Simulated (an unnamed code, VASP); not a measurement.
## WC: VASP beside the unnamed code

```
CELL_PARAMETERS angstrom
0.00000 2.19268 2.19268
2.19268 0.00000 2.19268
2.19268 2.19268 0.00000
ATOMIC_POSITIONS crystal
W 0.00000 0.00000 0.00000
C 0.43159 0.43159 0.56841
```

Alike in both runs: task single point; functional r2SCAN; k mesh 18 × 18 × 18; occupations gaussian, width 0.15 eV; no spin polarisation.

|  | VASP | unnamed code |
| --- | --- | --- |
| version | VASP 6.6.1 | unnamed code |
| potentials or method | VASP PAW PBE potentials, release 64 (W_sv, C) | scalar-relativistic, plane waves, PAW |
| plane-wave cutoff (eV) | 520 | 500 |
| valence electrons in the cell | 18 | 18 |

|  | VASP | unnamed code | unnamed code less VASP |
| --- | --- | --- | --- |
| gap on the k mesh at the Fermi level (eV) | none | none | - |
| pressure (GPa) | 12.1 | 10.2 | -1.89 |
| traceless stress, the component that is largest in VASP (GPa) | 32.32 | 31.64 | -0.675 |
| rms of the force components (eV/Å) | 1.820 | 1.786 | -0.0339 |

VASP's potentials were made for PBE, not for r2SCAN. Atom by atom the forces differ by 0.034 eV/Å (rms over components). A gap of «none» marks a metal or a gap that the smearing closes. With one functional, cell and mesh, what is left measures potentials, basis and numerics.

Neither program's run includes spin-orbit coupling.

How long it took:

- unnamed code: 16 s of wall time on 1 thread of an AMD EPYC 7R43 (Zen 3), started by `dft run input.yaml --threads 1 --pin off --max-ram 2560MiB --backend cpu --events-out ev --progress --plain --runs-dir out`.

Each run was timed once on a host shared with other jobs, which can slow it. A run may also have computed things that aren't shown. The unnamed code was a development build. These times show the scale of the cost.
